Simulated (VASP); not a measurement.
# C in VASP: single point with LDA

Aim: the single point of C with LDA.

Program: VASP 6.6.1. These are calculated values, not measurements. Logs are shortened: lines on timing, memory, paths and dates and some standing lists are left out, and cuts for length are marked.

### Step 1. The cell of the first run

The cell holds a slab with vacuum, 8 atoms: a = 4.889 Å, b = 4.889 Å, c = 21.240 Å, α = 90.00°, β = 90.00°, γ = 120.00°.

### Step 2. Single point, LDA

The input, INCAR:

```
SYSTEM = C
PREC = Accurate ; ENCUT = 520
EDIFF = 1E-6 ; ISMEAR = 0
SIGMA = 0.04 ; LREAL = .False.
LASPH = .True. ; NELM = 120
ALGO = Normal ; ISIF = 2
LWAVE = .False. ; LCHARG = .False.
LDIPOL = .True. ; IDIPOL = 3
DIPOL = 0.5 0.5 0.637 ; GGA = CA
NBANDS = 26 ; GGA_COMPAT = .False.
NELMDL = -8
```

The input, KPOINTS:

```
regular mesh
0
Gamma
  9 9 1
  0 0 0
```

The input, POSCAR:

```
C
1.0
    4.8889137446      0.0000000000      0.0000000000
   -2.4444568723      4.2339234998      0.0000000000
    0.0000000000      0.0000000000     21.2400311774
C
8
Direct
    0.8341056389      0.3347701249      0.6359639415
    0.8339978193      0.8325610278      0.6359639415
    0.3333333333      0.3333333333      0.6409741891
    0.3318965418      0.8326688473      0.6359639415
    0.0014367915      0.1674389722      0.6359639415
    0.0000000000      0.6666666667      0.6409741891
    0.4992276945      0.1673311527      0.6359639415
    0.4993355140      0.6652298751      0.6359639415
```

Potentials or basis: VASP PAW LDA potentials, release 64 (C).

On the command line:

```sh
cat potpaw_LDA.64/C/POTCAR > POTCAR
mpirun -np 1 vasp_std > vasp.out
```

OUTCAR:

```text
SYSTEM = C
   PREC = Accurate
   ENCUT = 520
   EDIFF = 1E-6
   ISMEAR = 0
   LREAL = .False.
   LASPH = .True.
   NELM = 120
   ISIF = 2
   GGA = CA
   NELMDL = -8

 ion  position               nearest neighbor table
   1  0.834  0.335  0.636-   6 1.41   5 1.42   7 1.42
   2  0.834  0.833  0.636-   6 1.41   8 1.42   5 1.42
   3  0.333  0.333  0.641-   7 1.41   5 1.41   8 1.41
   4  0.332  0.833  0.636-   6 1.41   7 1.42   8 1.42
   5  0.001  0.167  0.636-   3 1.41   1 1.42   2 1.42
   6  0.000  0.667  0.641-   4 1.41   2 1.41   1 1.41
   7  0.499  0.167  0.636-   3 1.41   4 1.42   1 1.42
   8  0.499  0.665  0.636-   3 1.41   2 1.42   4 1.42

  LATTYP: Found a hexagonal cell.
 ALAT       =     4.8889137446
 C/A-ratio  =     4.3445297436

  Lattice vectors:

 A1 = (   4.8889137446,   0.0000000000,   0.0000000000)
 A2 = (  -2.4444568723,   4.2339234998,   0.0000000000)
 A3 = (   0.0000000000,   0.0000000000,  21.2400311774)

Analysis of symmetry for initial positions (statically):
=====================================================================
 Subroutine PRICEL returns:
 Original cell was already a primitive cell.

 Routine SETGRP: Setting up the symmetry group for a
 hexagonal supercell.

 Subroutine GETGRP returns: Found  6 space group operations
 (whereof  2 operations were pure point group operations)
 out of a pool of 24 trial point group operations.

The static configuration has the point symmetry C_1h.
 The point group associated with its full space group is C_3v.

Analysis of symmetry for dynamics (positions and initial velocities):
=====================================================================
 Subroutine PRICEL returns:
 Original cell was already a primitive cell.

 Routine SETGRP: Setting up the symmetry group for a
 hexagonal supercell.

 Subroutine GETGRP returns: Found  6 space group operations
 (whereof  2 operations were pure point group operations)
 out of a pool of 24 trial point group operations.

The dynamic configuration has the point symmetry C_1h.
 The point group associated with its full space group is C_3v.

 Subroutine INISYM returns: Found  6 space group operations
 (whereof  2 operations are pure point group operations),
 and found     1 'primitive' translations

----------------------------------------------------------------------------------------

                                     Primitive cell

  volume of cell :     439.6535

  direct lattice vectors                    reciprocal lattice vectors
     4.888913745  0.000000000  0.000000000     0.204544415  0.118093773  0.000000000
    -2.444456872  4.233923500  0.000000000     0.000000000  0.236187546  0.000000000
     0.000000000  0.000000000 21.240031177     0.000000000  0.000000000  0.047080910

  length of vectors
     4.888913745  4.888913745 21.240031177     0.236187546  0.236187546  0.047080910

  position of ions in fractional coordinates (direct lattice)
     0.834105639  0.334770125  0.635963942
     0.833997819  0.832561028  0.635963942
     0.333333333  0.333333333  0.640974189
     0.331896542  0.832668847  0.635963942
     0.001436791  0.167438972  0.635963942
     1.000000000  0.666666667  0.640974189
     0.499227695  0.167331153  0.635963942
     0.499335514  0.665229875  0.635963942

  ion indices of the primitive-cell ions
   primitive index   ion index
                 1           1
                 2           2
                 3           3
                 4           4
                 5           5
                 6           6
                 7           7
                 8           8

----------------------------------------------------------------------------------------

 KPOINTS: regular mesh

Automatic generation of k-mesh.
 Grid dimensions read from file:
 generate k-points for:    9    9    1

 Generating k-lattice:

  Cartesian coordinates                     Fractional coordinates (reciprocal lattice)
     0.022727157  0.013121530  0.000000000     0.111111111 -0.000000000  0.000000000
     0.000000000  0.026243061  0.000000000     0.000000000  0.111111111  0.000000000
     0.000000000  0.000000000  0.047080910     0.000000000  0.000000000  1.000000000

  Length of vectors
     0.026243061  0.026243061  0.047080910

  Shift w.r.t. Gamma in fractional coordinates (k-lattice)
     0.000000000  0.000000000  0.000000000

 Subroutine IBZKPT returns following result:
 ===========================================

 Found     12 irreducible k-points:

 Following reciprocal coordinates:
            Coordinates               Weight
  0.000000  0.000000  0.000000      1.000000
  0.111111  0.000000  0.000000      6.000000
  0.222222 -0.000000  0.000000      6.000000
  0.333333 -0.000000  0.000000      6.000000
  0.444444 -0.000000  0.000000      6.000000
  0.111111  0.111111  0.000000      6.000000
  0.222222  0.111111  0.000000     12.000000
  0.333333  0.111111  0.000000     12.000000
  0.444444  0.111111  0.000000      6.000000
  0.222222  0.222222  0.000000      6.000000
  0.333333  0.222222  0.000000     12.000000
  0.333333  0.333333  0.000000      2.000000
   k-points           NKPTS =     12   k-points in BZ     NKDIM =     12   number of bands    NBANDS=     26
   number of dos      NEDOS =    301   number of ions     NIONS =      8
   total plane-waves  NPLWV = 207360
   dimension x,y,z NGX =    36 NGY =   36 NGZ =  160
   dimension x,y,z NGXF=    72 NGYF=   72 NGZF=  320
   ions per type =               8
   NGX,Y,Z   is equivalent  to a cutoff of  12.24, 12.24, 12.52 a.u.
   NGXF,Y,Z  is equivalent  to a cutoff of  24.48, 24.48, 25.05 a.u.
 SYSTEM =  C
   PREC   = accura    normal or accurate (medium, high low for compatibility)
   ISTART =      0    job   : 0-new  1-cont  2-samecut
   ICHARG =      2    charge: 1-file 2-atom 10-const
   ISPIN  =      1    spin polarized calculation?
   LNONCOLLINEAR =      F non collinear calculations
   LSORBIT =      F    spin-orbit coupling
   LASPH  =      T    aspherical Exc in radial PAW
   ENCUT  =  520.0 eV  38.22 Ry    6.18 a.u.   9.09  9.09 39.49*2*pi/ulx,y,z
   NELM   =    120;   NELMIN=  2; NELMDL= -8     # of ELM steps
   EDIFF  = 0.1E-05   stopping-criterion for ELM
   LREAL  =      F    real-space projection
   EDIFFG = 0.1E-04   stopping-criterion for IOM
   NSW    =      0    number of steps for IOM
   IBRION =     -1    ionic relax: 0-MD 1-quasi-New 2-CG
   NFREE  =      0    steps in history (QN), initial steepest desc. (CG)
   ISIF   =      2    stress and relaxation
   ISYM   =      2    0-nonsym 1-usesym 2-fastsym
   POTIM  = 0.5000    time-step for ionic-motion
   TEBEG  =    0.0;   TEEND  =   0.0 temperature during run
   PSTRESS=    0.0 pullay stress
   NELECT =      32.0000    total number of electrons
   NUPDOWN=      -1.0000    fix difference up-down
   EMIN   =  10.00;   EMAX   =-10.00  energy-range for DOS
   EFERMI =   0.00;   METHOD = LEGACY
   ISMEAR =     0;   SIGMA  =   0.04  broadening in eV -4-tet -1-fermi 0-gaus
   EFERMI_NEDOS =   21; number of points for ismear=-14 and -15
   IALGO  =     38    algorithm
   IMIX   =      4    mixing-type and parameters
     AMIX     =   0.40;   BMIX     =  1.00
     AMIX_MAG =   1.60;   BMIX_MAG =  1.00
  volume/ion in A,a.u.               =      54.96       370.87
  Fermi-wavevector in a.u.,A,eV,Ry     =   0.683525  1.291676  6.356736  0.467207
  Thomas-Fermi vector in A             =   1.762914
   LORBIT       =      0    0 simple, 1 ext, 2 COOP (PROOUT), +10 PAW based schemes
   GGA     = CA    functional components
   LHFCALC =     F    Hartree Fock is set to
   AEXX    =    0.0000 exact exchange contribution
   IVDW    =     0    specifies the selected vdW correction
   LEPSILON=     F    determine dielectric tensor
   LRPA    =     F    only Hartree local field effects (RPA)
 non-spin polarized calculation
 Gauss-broadening in eV      SIGMA  =   0.04
  energy-cutoff  :      520.00
  volume of cell :      439.65
 maximum number of plane-waves:     11871
   NGX = 19   NGY = 19   NGZ = 79

 dipolmoment           0.000000      0.000000      0.000166 electrons x Angstroem

 number of electron      31.9999994 magnetization

 dipolmoment           0.000000      0.000000     -0.000055 electrons x Angstroem

 Free energy of the ion-electron system (eV)
  ---------------------------------------------------
  ext. energy  EPLUGINS =         0.00000000
  ---------------------------------------------------
  free energy    TOTEN  =       -80.53840308 eV

  energy without entropy =      -80.53728863  energy(sigma->0) =      -80.53784586

 E-fermi :  -3.0249     XC(G=0):  -2.1061

 val. band max:       -3.0248699566   @ k =   0.3333   0.3333   0.0000
 cond. band min:      -3.0248699554   @ k =   0.3333   0.3333   0.0000
 fundamental gap:      0.0000000013
 Fermi energy:        -3.0248699560

 k-point     1 :       0.0000    0.0000    0.0000
  band No.  band energies     occupation
      1     -22.5118      2.00000
      2     -17.1986      2.00000
      3     -17.0811      2.00000
      4     -17.0811      2.00000
      5     -16.3270      2.00000
      6     -16.3270      2.00000
[... 18 lines left out ...]
     25       4.1805      0.00000
     26       4.6931      0.00000

 k-point     2 :       0.1111    0.0000    0.0000
  band No.  band energies     occupation
      1     -22.4381      2.00000
      2     -17.9598      2.00000
      3     -17.4124      2.00000
      4     -17.3648      2.00000
      5     -15.9212      2.00000
      6     -15.9117      2.00000
[... 18 lines left out ...]
     25       4.2824      0.00000
[... 260 lines left out ...]
     25       4.1228      0.00000
     26       4.3067      0.00000

 k-point    12 :       0.3333    0.3333    0.0000
  band No.  band energies     occupation
      1     -20.5762      2.00000
      2     -20.5762      2.00000
      3     -20.4800      2.00000
      4     -15.4583      2.00000
      5     -15.4583      2.00000
      6     -13.7666      2.00000
[... 18 lines left out ...]
     25       4.0014      0.00000
     26       4.0014      0.00000

------------------------ aborting loop because EDIFF is reached ----------------------------------------

 vacuum level on the upper side and lower side of the slab       (xc-potential included)        -0.177        -0.176

  FORCE on cell =-STRESS in cart. coord.  units (eV):
  Direction    XX          YY          ZZ          XY          YZ          ZX
  --------------------------------------------------------------------------------------
  -------------------------------------------------------------------------------------
  Total        0.2884937      0.2884937     -0.3558646      0.0000000      0.0000000      0.0000000
  in kB        1.0513235      1.0513235     -1.2968352      0.0000000      0.0000000      0.0000000
  external PRESSURE =       0.2686039 kB  Pullay stress =       0.0000000 kB

 VOLUME and BASIS-vectors are now :
 -----------------------------------------------------------------------------
  energy-cutoff  :      520.00
  volume of cell :      439.65
      direct lattice vectors                 reciprocal lattice vectors
     4.888913745  0.000000000  0.000000000     0.204544415  0.118093773  0.000000000
    -2.444456872  4.233923500  0.000000000     0.000000000  0.236187546  0.000000000
     0.000000000  0.000000000 21.240031177     0.000000000  0.000000000  0.047080910

 POSITION                                       TOTAL-FORCE (eV/Angst)
 -----------------------------------------------------------------------------------
      3.25954      1.41739     13.50789        -0.022991     -0.422082      0.470807
      2.04218      3.52500     13.50789        -0.354038      0.230951      0.470807
      0.81482      1.41131     13.61431        -0.000000     -0.000000     -1.412421
     -0.41281      3.52546     13.50789         0.377029      0.191131      0.470807
     -0.40227      0.70892     13.50789        -0.354038     -0.230951      0.470807
     -1.62964      2.82262     13.61431        -0.000000     -0.000000     -1.412421
      2.03165      0.70847     13.50789         0.377029     -0.191131      0.470807
      0.81508      2.81653     13.50789        -0.022991      0.422082      0.470807
 -----------------------------------------------------------------------------------
    total drift:                               -0.000000     -0.000000      0.000065

  FREE ENERGIE OF THE ION-ELECTRON SYSTEM (eV)
  ---------------------------------------------------
  free  energy   TOTEN  =       -80.5384030835 eV

  energy  without entropy=      -80.5372886349  energy(sigma->0) =      -80.53784586

 vacuum level on the upper side and lower side of the slab         1.320         1.320
```

Wall time 4.9 min (1 thread of Intel Xeon (Emerald Rapids), shared host); peak memory 0.39 GiB.

What came out:

- Free energy: -80.5384 eV
- Largest force: 1.412 eV/Å
- Band gap on the k mesh: zero (filled and empty bands touch)

Forces in eV/Å, atoms in the order of the input:
```
C   -0.023 -0.422  0.471
C   -0.354  0.231  0.471
C    0.000  0.000 -1.412
C    0.377  0.191  0.471
C   -0.354 -0.231  0.471
C    0.000  0.000 -1.412
C    0.377 -0.191  0.471
C   -0.023  0.422  0.471
```

Levels at points of the mesh, in eV from the Fermi level:
```tsv
k point	band 13	band 14	band 15	band 16	band 17	band 18	band 19	band 20
(0.00, 0.00, 0.00)	-3.01	-2.45	-2.34	-2.34	1.55	1.64	1.64	3.41
```
